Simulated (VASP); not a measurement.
# HfO2 (P1) in VASP: notebook

The runs below take HfO2 through single point, with PBE.

Everything below comes from runs of VASP 6.6.1. Logs are shortened: lines on timing, memory, paths and dates and some standing lists are left out, and cuts for length are marked.

### Step 1. The cell of the first run

The typed cell holds 24 atoms: a = 7.154 Å, b = 7.154 Å, c = 7.154 Å, α = 60.00°, β = 60.00°, γ = 60.00°.

### Step 2. Single point, PBE

Contents of INCAR:

```
  ALGO = Normal
  EDIFF = 1E-6
  ENCUT = 520
  GGA = PE
  GGA_COMPAT = F
  ISIF = 2
  ISMEAR = -1
  LASPH = T
  LCHARG = F
  LREAL = F
  LWAVE = F
  NBANDS = 106
  NELM = 120
  PREC = Accurate
  SIGMA = 0.02
```

Contents of KPOINTS:

```
k-points
0
Gamma
  2 2 2
```

Contents of POSCAR:

```
HfO2
1.0
    0.0000000000      5.0583646361      5.0583646361
    5.0583646361      0.0000000000      5.0583646361
    5.0583646361      5.0583646361      0.0000000000
Hf O
8 16
Direct
    0.0051550258      0.0045566110     -0.0080128664
   -0.0043104840     -0.0012644403      0.5086416629
    0.0049422099      0.5014226301      0.0054571985
   -0.0022368890      0.4946681744      0.5048592151
    0.4930986948      0.0013126772     -0.0016044711
    0.5154771725     -0.0057383170      0.4923260143
    0.5018056591      0.4997409601      0.0014243734
    0.4880084133      0.5038326976      0.4998248805
    0.1482528552      0.1352773177      0.0850856020
    0.4132779367      0.3598428802      0.3507931175
    0.1273172352      0.1587416206      0.6224035289
    0.3611673202      0.4179390281      0.8689517890
    0.0969674065      0.6195847325      0.1676262114
    0.3428859176      0.8782233626      0.3996097841
    0.1176620396      0.6022931756      0.6228389463
    0.3736275725      0.8443903924      0.8623995726
    0.6295918205      0.0910179540      0.1215183254
    0.8679378249      0.3482042373      0.3672773977
    0.5926851296      0.1258298968      0.6509142256
    0.8497916440      0.3743846354      0.9144742091
    0.6177965063      0.6591203363      0.1222942679
    0.8689889552      0.9118830555      0.3671884361
    0.6504823667      0.6259979712      0.5896045885
    0.9199251803      0.8636593671      0.8544892096
```

Potentials or basis: VASP PAW PBE potentials, release 64 (Hf_pv, O).

Run with:

```sh
$ cat potpaw_PBE.64/Hf_pv/POTCAR potpaw_PBE.64/O/POTCAR > POTCAR
$ mpirun -np 1 vasp_std > vasp.out
```

OUTCAR:

```text
EDIFF = 1E-6
   ENCUT = 520
   GGA = PE
   ISIF = 2
   ISMEAR = -1
   LASPH = T
   LREAL = F
   NELM = 120
   PREC = Accurate

 ion  position               nearest neighbor table
   1  0.005  0.005  0.992-  24 2.14   9 2.15  11 2.17  16 2.17  20 2.18  22 2.20  17 2.21  13 2.27
                             4 3.50   5 3.50   2 3.51   6 3.54   3 3.55   7 3.57   7 3.58   3 3.60
   2  0.996  0.999  0.509-  14 2.03  24 2.03  18 2.05  22 2.08  15 2.32  19 2.35  11 2.37   9 2.47
                             6 3.51   1 3.51   8 3.53   4 3.54   5 3.55   3 3.56   3 3.60   5 3.60
   3  0.005  0.501  0.005-  12 2.09  24 2.13  18 2.14   9 2.15  13 2.19  20 2.19  15 2.25  21 2.27
                             4 3.52   7 3.53   5 3.54   8 3.54   1 3.55   2 3.56   2 3.60   1 3.60
   4  0.998  0.495  0.505-  11 1.97  13 1.97  15 2.02  23 2.04  20 2.39  18 2.42  10 2.43  22 2.44
                             1 3.50   6 3.51   8 3.52   3 3.52   2 3.54   7 3.55   7 3.60   2 3.61
   5  0.493  0.001  0.998-  21 2.00   9 2.02  19 2.03  17 2.05  14 2.35  16 2.41  12 2.44  24 2.49
                             1 3.50   3 3.54   7 3.55   2 3.55   6 3.57   8 3.57   8 3.58   6 3.59
   6  0.515  0.994  0.492-  22 2.08  10 2.14  23 2.16  19 2.17  17 2.18  16 2.18  14 2.25  11 2.28
                             2 3.51   4 3.51   1 3.54   7 3.56   5 3.57   8 3.58   8 3.58   5 3.59
   7  0.502  0.500  0.001-  16 2.03  20 2.04  10 2.05  12 2.09  21 2.32  13 2.37  17 2.39  23 2.41
                             8 3.53   3 3.53   5 3.55   4 3.55   6 3.56   1 3.57   1 3.58   6 3.59
   8  0.488  0.504  0.500-  10 2.17  15 2.17  12 2.17  14 2.19  23 2.20  19 2.21  21 2.22  18 2.23
                             4 3.52   7 3.53   2 3.53   3 3.54   5 3.57   6 3.58   5 3.58   6 3.58
   9  0.148  0.135  0.085-   5 2.02   1 2.15   3 2.15   2 2.47
  10  0.413  0.360  0.351-   7 2.05   6 2.14   8 2.17   4 2.43
  11  0.127  0.159  0.622-   4 1.97   1 2.17   6 2.28   2 2.37
  12  0.361  0.418  0.869-   7 2.09   3 2.09   8 2.17   5 2.44
  13  0.097  0.620  0.168-   4 1.97   3 2.19   1 2.27   7 2.37
  14  0.343  0.878  0.400-   2 2.03   8 2.19   6 2.25   5 2.35
[... 8 lines left out ...]
  23  0.650  0.626  0.590-   4 2.04   6 2.16   8 2.20   7 2.41
  24  0.920  0.864  0.854-   2 2.03   3 2.13   1 2.14   5 2.49

  LATTYP: Found a face centered cubic cell.
 ALAT       =    10.1167292722

  Lattice vectors:

 A1 = (   0.0000000000,   5.0583646361,   5.0583646361)
 A2 = (   5.0583646361,   0.0000000000,   5.0583646361)
 A3 = (   5.0583646361,   5.0583646361,   0.0000000000)

Analysis of symmetry for initial positions (statically):
=====================================================================
 Subroutine PRICEL returns:
 Original cell was already a primitive cell.

 Routine SETGRP: Setting up the symmetry group for a
 face centered cubic supercell.

 Subroutine GETGRP returns: Found  1 space group operations
 (whereof  1 operations were pure point group operations)
 out of a pool of 48 trial point group operations.

The static configuration has the point symmetry C_1 .

Analysis of symmetry for dynamics (positions and initial velocities):
=====================================================================
 Subroutine PRICEL returns:
 Original cell was already a primitive cell.

 Routine SETGRP: Setting up the symmetry group for a
 face centered cubic supercell.

 Subroutine GETGRP returns: Found  1 space group operations
 (whereof  1 operations were pure point group operations)
 out of a pool of 48 trial point group operations.

The dynamic configuration has the point symmetry C_1 .

 Subroutine INISYM returns: Found  1 space group operations
 (whereof  1 operations are pure point group operations),
 and found     1 'primitive' translations

----------------------------------------------------------------------------------------

                                     Primitive cell

  volume of cell :     258.8573

  direct lattice vectors                    reciprocal lattice vectors
     0.000000000  5.058364636  5.058364636    -0.098846176  0.098846176  0.098846176
     5.058364636  0.000000000  5.058364636     0.098846176 -0.098846176  0.098846176
     5.058364636  5.058364636  0.000000000     0.098846176  0.098846176 -0.098846176

  length of vectors
     7.153607872  7.153607872  7.153607872     0.171206599  0.171206599  0.171206599

  position of ions in fractional coordinates (direct lattice)
     0.005155026  0.004556611  0.991987134
     0.995689516  0.998735560  0.508641663
     0.004942210  0.501422630  0.005457198
     0.997763111  0.494668174  0.504859215
     0.493098695  0.001312677  0.998395529
     0.515477172  0.994261683  0.492326014
[... 16 lines left out ...]
     0.650482367  0.625997971  0.589604589
     0.919925180  0.863659367  0.854489210

  ion indices of the primitive-cell ions
   primitive index   ion index
                 1           1
                 2           2
                 3           3
                 4           4
                 5           5
                 6           6
[... 16 lines left out ...]
                23          23
                24          24

----------------------------------------------------------------------------------------

 KPOINTS: k-points

Automatic generation of k-mesh.
 Grid dimensions read from file:
 generate k-points for:    2    2    2

 Generating k-lattice:

  Cartesian coordinates                     Fractional coordinates (reciprocal lattice)
    -0.049423088  0.049423088  0.049423088     0.500000000  0.000000000  0.000000000
     0.049423088 -0.049423088  0.049423088     0.000000000  0.500000000  0.000000000
     0.049423088  0.049423088 -0.049423088     0.000000000  0.000000000  0.500000000

  Length of vectors
     0.085603299  0.085603299  0.085603299

  Shift w.r.t. Gamma in fractional coordinates (k-lattice)
     0.000000000  0.000000000  0.000000000

 Subroutine IBZKPT returns following result:
 ===========================================

 Found      8 irreducible k-points:

 Following reciprocal coordinates:
            Coordinates               Weight
  0.000000  0.000000  0.000000      1.000000
  0.500000  0.000000  0.000000      1.000000
  0.000000  0.500000  0.000000      1.000000
  0.000000  0.000000  0.500000      1.000000
  0.500000  0.500000  0.500000      1.000000
  0.500000  0.500000  0.000000      1.000000
  0.000000  0.500000  0.500000      1.000000
  0.500000  0.000000  0.500000      1.000000
   k-points           NKPTS =      8   k-points in BZ     NKDIM =      8   number of bands    NBANDS=    106
   number of dos      NEDOS =    301   number of ions     NIONS =     24
   total plane-waves  NPLWV = 157464
   dimension x,y,z NGX =    54 NGY =   54 NGZ =   54
   dimension x,y,z NGXF=   108 NGYF=  108 NGZF=  108
   ions per type =               8  16
   NGX,Y,Z   is equivalent  to a cutoff of  12.55, 12.55, 12.55 a.u.
   NGXF,Y,Z  is equivalent  to a cutoff of  25.10, 25.10, 25.10 a.u.
 SYSTEM =  unknown system
   PREC   = accura    normal or accurate (medium, high low for compatibility)
   ISTART =      0    job   : 0-new  1-cont  2-samecut
   ICHARG =      2    charge: 1-file 2-atom 10-const
   ISPIN  =      1    spin polarized calculation?
   LNONCOLLINEAR =      F non collinear calculations
   LSORBIT =      F    spin-orbit coupling
   LASPH  =      T    aspherical Exc in radial PAW
   ENCUT  =  520.0 eV  38.22 Ry    6.18 a.u.  13.30 13.30 13.30*2*pi/ulx,y,z
   NELM   =    120;   NELMIN=  2; NELMDL= -5     # of ELM steps
   EDIFF  = 0.1E-05   stopping-criterion for ELM
   LREAL  =      F    real-space projection
   EDIFFG = 0.1E-04   stopping-criterion for IOM
   NSW    =      0    number of steps for IOM
   IBRION =     -1    ionic relax: 0-MD 1-quasi-New 2-CG
   NFREE  =      0    steps in history (QN), initial steepest desc. (CG)
   ISIF   =      2    stress and relaxation
   ISYM   =      2    0-nonsym 1-usesym 2-fastsym
   POTIM  = 0.5000    time-step for ionic-motion
   TEBEG  =    0.0;   TEEND  =   0.0 temperature during run
   PSTRESS=    0.0 pullay stress
   NELECT =     176.0000    total number of electrons
   NUPDOWN=      -1.0000    fix difference up-down
   EMIN   =  10.00;   EMAX   =-10.00  energy-range for DOS
   EFERMI =   0.00;   METHOD = LEGACY
   ISMEAR =    -1;   SIGMA  =   0.02  broadening in eV -4-tet -1-fermi 0-gaus
   EFERMI_NEDOS =   21; number of points for ismear=-14 and -15
   IALGO  =     38    algorithm
   IMIX   =      4    mixing-type and parameters
     AMIX     =   0.40;   BMIX     =  1.00
     AMIX_MAG =   1.60;   BMIX_MAG =  1.00
  volume/ion in A,a.u.               =      10.79        72.79
  Fermi-wavevector in a.u.,A,eV,Ry     =   1.439546  2.720348 28.195259  2.072293
  Thomas-Fermi vector in A             =   2.558390
   LORBIT       =      0    0 simple, 1 ext, 2 COOP (PROOUT), +10 PAW based schemes
   GGA     = PE    functional components
   LHFCALC =     F    Hartree Fock is set to
   AEXX    =    0.0000 exact exchange contribution
   IVDW    =     0    specifies the selected vdW correction
   LEPSILON=     F    determine dielectric tensor
   LRPA    =     F    only Hartree local field effects (RPA)
 non-spin polarized calculation
  energy-cutoff  :      520.00
  volume of cell :      258.86
 maximum number of plane-waves:      6982
 NGX is ok and might be reduce to    54
   NGX = 27   NGY = 27   NGZ = 27

 number of electron     176.0000014 magnetization

 Free energy of the ion-electron system (eV)
  ---------------------------------------------------
  ext. energy  EPLUGINS =         0.00000000
  ---------------------------------------------------
  free energy    TOTEN  =      -242.06084743 eV

  energy without entropy =     -242.06084743  energy(sigma->0) =     -242.06084743

 E-fermi :   4.2869     XC(G=0): -11.8679

 val. band max:        3.7238546083   @ k =   0.5000   0.5000   0.0000
 cond. band min:       7.9070898569   @ k =   0.0000   0.0000   0.0000
 fundamental gap:      4.1832352486
 Fermi energy:         4.2869159997

 k-point     1 :       0.0000    0.0000    0.0000
  band No.  band energies     occupation
      1     -25.8012      2.00000
      2     -25.7793      2.00000
      3     -25.7730      2.00000
      4     -25.7575      2.00000
      5     -25.7244      2.00000
      6     -25.7157      2.00000
[... 813 lines left out ...]
     99       9.6046      0.00000
    100       9.6652      0.00000
 [bands above 100 left out]

------------------------ aborting loop because EDIFF is reached ----------------------------------------

  FORCE on cell =-STRESS in cart. coord.  units (eV):
  Direction    XX          YY          ZZ          XY          YZ          ZX
  --------------------------------------------------------------------------------------
  -------------------------------------------------------------------------------------
  Total       14.1197472      9.3389482     13.0059802     -1.3033988     -1.5185235     -0.3580069
  in kB       87.3930930     57.8027041     80.4995175     -8.0672867     -9.3987846     -2.2158560
  external PRESSURE =      75.2317715 kB  Pullay stress =       0.0000000 kB

 VOLUME and BASIS-vectors are now :
 -----------------------------------------------------------------------------
  energy-cutoff  :      520.00
  volume of cell :      258.86
      direct lattice vectors                 reciprocal lattice vectors
     0.000000000  5.058364636  5.058364636    -0.098846176  0.098846176  0.098846176
     5.058364636  0.000000000  5.058364636     0.098846176 -0.098846176  0.098846176
     5.058364636  5.058364636  0.000000000     0.098846176  0.098846176 -0.098846176

 POSITION                                       TOTAL-FORCE (eV/Angst)
 -----------------------------------------------------------------------------------
      5.04088      5.04391      0.04913         0.477162      0.202121     -0.340518
      7.62486      7.60946     10.08853        -0.433852     -0.439599      0.138878
      2.56398      0.05260      2.56138         0.016430     -0.412770     -0.695784
      5.05597      7.60081      7.54926         0.660107     -0.299560      0.063289
      5.05689      7.54452      2.50091         0.469133      0.219143      0.010058
      7.51970      5.09784      7.63681         0.179531     -0.623470     -0.466274
[... 16 lines left out ...]
      6.14896      6.27281      6.45690        -0.214523      0.200210     -0.207256
      8.69102      8.97563      9.02202        -0.045987     -0.517995      0.108117
 -----------------------------------------------------------------------------------
    total drift:                               -0.000579      0.000147      0.001147

  FREE ENERGIE OF THE ION-ELECTRON SYSTEM (eV)
  ---------------------------------------------------
  free  energy   TOTEN  =      -242.0608474295 eV

  energy  without entropy=     -242.0608474295  energy(sigma->0) =     -242.06084743
```

Run time: 9.4 min. Hardware: 1 thread of Oxide Virtual Turin-like, shared host; peak memory 0.44 GiB.

What came out:

```
Free energy            : -242.0608 eV
Pressure               : 7.5 GPa
Largest force          : 1.346 eV/Å
Band gap on the k mesh : 4.18 eV
```

Forces on the atoms (eV/Å):
```
Hf   0.477  0.202 -0.341
Hf  -0.434 -0.440  0.139
Hf   0.016 -0.413 -0.696
Hf   0.660 -0.300  0.063
Hf   0.469  0.219  0.010
Hf   0.180 -0.623 -0.466
Hf  -0.128  0.183 -0.260
Hf  -0.227  0.092  0.446
O   -0.534  0.678  0.011
O    0.362 -0.132  0.621
O   -0.399  0.393 -1.024
O   -0.229  0.464  0.374
O   -0.713 -0.824  0.789
O    0.090  0.404  0.056
O   -0.086  0.326  0.326
O    0.578 -0.126  0.075
O   -0.098 -0.442  0.215
O    0.212  0.054 -0.090
O    0.253  0.550  0.064
O   -0.338 -0.540 -0.344
O   -0.107  0.256 -0.278
O    0.254  0.337  0.411
O   -0.215  0.200 -0.207
O   -0.046 -0.518  0.108
```

Stress tensor (GPa, compression positive):
```
 8.74 -0.81 -0.22
-0.81  5.78 -0.94
-0.22 -0.94  8.05
```

Levels at points of the mesh, in eV from the valence-band top:
| k point | band 86 | band 87 | band 88 | band 89 | band 90 | band 91 |
| --- | --- | --- | --- | --- | --- | --- |
| (0.00, 0.00, 0.00) | -0.16 | -0.10 | -0.07 | 4.18 | 4.61 | 5.10 |
| (0.50, 0.00, 0.00) | -0.46 | -0.43 | -0.36 | 4.84 | 4.94 | 5.12 |
| (0.00, 0.50, 0.00) | -0.50 | -0.42 | -0.36 | 4.81 | 4.92 | 5.06 |
| (0.00, 0.00, 0.50) | -0.50 | -0.42 | -0.40 | 4.81 | 4.96 | 5.14 |
| (0.50, 0.50, 0.50) | -0.45 | -0.42 | -0.35 | 4.87 | 4.92 | 5.04 |
| (0.50, 0.50, 0.00) | -0.12 | -0.07 | 0.00 | 4.90 | 5.01 | 5.06 |
| (0.00, 0.50, 0.50) | -0.10 | -0.06 | -0.05 | 4.84 | 5.01 | 5.14 |
| (0.50, 0.00, 0.50) | -0.14 | -0.08 | -0.07 | 4.75 | 4.93 | 5.06 |

Caveat: the k points lie up to 0.54 Å⁻¹ apart; the atoms stand as in a frame of molecular dynamics; spin-orbit coupling is left out, which moves the levels of the heavy elements; forces of over 1 eV/Å act on the atoms, so gaps and moduli don't describe the material at rest. A k mesh can miss the band edges.

### Step 3. Single point, PBE

Contents of INCAR:

```
PREC = Accurate
ENCUT = 520
EDIFF = 1E-6
ISMEAR = -1
SIGMA = 0.02
LREAL = False
LASPH = True
NELM = 120
ALGO = Normal
ISIF = 2
LWAVE = False
LCHARG = True
GGA = PE
LELF = True
LVHAR = True
NBANDS = 106
GGA_COMPAT = False
```

Contents of KPOINTS:

```
Automatic mesh
0
Gamma
  2 2 2
```

Contents of POSCAR:

```
HfO2
1.0
    0.0000000000      5.0583646361      5.0583646361
    5.0583646361      0.0000000000      5.0583646361
    5.0583646361      5.0583646361      0.0000000000
Hf O
8 16
Direct
    0.0043176998      0.0071249312     -0.0100517665
   -0.0033652181      0.0001934420      0.5080091462
    0.0001473796      0.5025793281      0.0079789622
   -0.0038715082      0.4929752359      0.5063851035
    0.4936096307     -0.0007869144      0.0011239799
    0.5146633719     -0.0058028636      0.4883473568
    0.5038639330      0.4986377380      0.0021294432
    0.4884571749      0.5074979138      0.4943638270
    0.1628193219      0.1285289904      0.0803051044
    0.4281129685      0.3629786763      0.3468550858
    0.1258328622      0.1543794400      0.6352773537
    0.3705255818      0.4241919384      0.8680195707
    0.0868668100      0.6288544280      0.1604336695
    0.3429636107      0.8727330506      0.4246075865
    0.1257519071      0.5821618669      0.6312494709
    0.3657670281      0.8443851536      0.8629302777
    0.6319878518      0.0843855733      0.1168405290
    0.8609386261      0.3404227698      0.3746276981
    0.5877403497      0.1205632737      0.6646310106
    0.8432689825      0.3691724765      0.9204089335
    0.6276289331      0.6545593760      0.1362270318
    0.8685673762      0.9257880435      0.3725228677
    0.6618153773      0.6209998144      0.5812846071
    0.9337013718      0.8589137622      0.8429004840
```

Potentials or basis: VASP PAW PBE potentials, release 64 (Hf_pv, O).

Run with:

```sh
$ cat potpaw_PBE.64/Hf_pv/POTCAR potpaw_PBE.64/O/POTCAR > POTCAR
$ mpirun -np 1 vasp_std > vasp.out
```

Run time: 8.6 min. Hardware: 1 thread of Oxide Virtual Turin-like, shared host; peak memory 0.44 GiB.

The run converged. Its results:

| Quantity | Value |
| --- | --- |
| Free energy | -241.7204 eV |
| Pressure | 10.3 GPa |
| Largest force | 1.565 eV/Å |
| Band gap on the k mesh | 4.01 eV |

Forces on the atoms (eV/Å):
```
Hf   0.067  0.651 -0.679
Hf  -0.115 -0.128  0.129
Hf  -0.541  0.142  0.079
Hf  -0.055 -0.109  0.636
Hf  -0.446  0.201  0.468
Hf   0.780  0.389 -0.288
Hf   0.066 -0.828 -0.287
Hf   0.424  1.486 -0.249
O    0.857 -0.319 -0.626
O   -0.303 -0.725 -0.592
O   -0.376 -0.698  0.379
O   -0.210  0.020 -0.584
O    0.186  0.610 -0.220
O   -0.610 -0.543 -0.022
O    0.038 -0.250  0.295
O   -0.124  0.960  0.275
O    0.718  0.508  0.375
O   -0.151  0.346  0.834
O   -0.213 -0.091  0.402
O   -0.178 -0.069  0.431
O   -0.176 -0.899  0.270
O   -1.010 -0.461 -0.562
O    0.792 -0.025  0.150
O    0.582 -0.168 -0.613
```

Stress tensor (GPa, compression positive):
```
11.69 -0.48 -0.59
-0.48  8.18  0.47
-0.59  0.47 10.97
```

Levels at points of the mesh, in eV from the valence-band top:
| k point | band 85 | band 86 | band 87 | band 88 | band 89 | band 90 | band 91 | band 92 |
| --- | --- | --- | --- | --- | --- | --- | --- | --- |
| (0.00, 0.00, 0.00) | -0.58 | -0.23 | -0.11 | -0.06 | 4.01 | 4.70 | 5.09 | 5.13 |
| (0.50, 0.00, 0.00) | -0.50 | -0.42 | -0.38 | -0.30 | 4.69 | 4.87 | 5.12 | 5.13 |
| (0.00, 0.50, 0.00) | -0.47 | -0.44 | -0.37 | -0.31 | 4.70 | 4.77 | 5.09 | 5.16 |
| (0.00, 0.00, 0.50) | -0.42 | -0.41 | -0.33 | -0.28 | 4.67 | 4.80 | 5.14 | 5.21 |
| (0.50, 0.50, 0.50) | -0.52 | -0.40 | -0.38 | -0.35 | 4.71 | 4.85 | 5.11 | 5.21 |
| (0.50, 0.50, 0.00) | -0.31 | -0.19 | -0.11 | -0.02 | 4.86 | 4.96 | 5.03 | 5.22 |
| (0.00, 0.50, 0.50) | -0.30 | -0.22 | -0.10 | -0.06 | 4.79 | 4.93 | 5.07 | 5.15 |
| (0.50, 0.00, 0.50) | -0.28 | -0.20 | -0.08 | 0.00 | 4.72 | 4.79 | 5.04 | 5.30 |

Caveat: the k points lie up to 0.54 Å⁻¹ apart; the atoms stand as in a frame of molecular dynamics; spin-orbit coupling is left out, which moves the levels of the heavy elements; forces of over 1 eV/Å act on the atoms, so gaps and moduli don't describe the material at rest. A k mesh can miss the band edges.
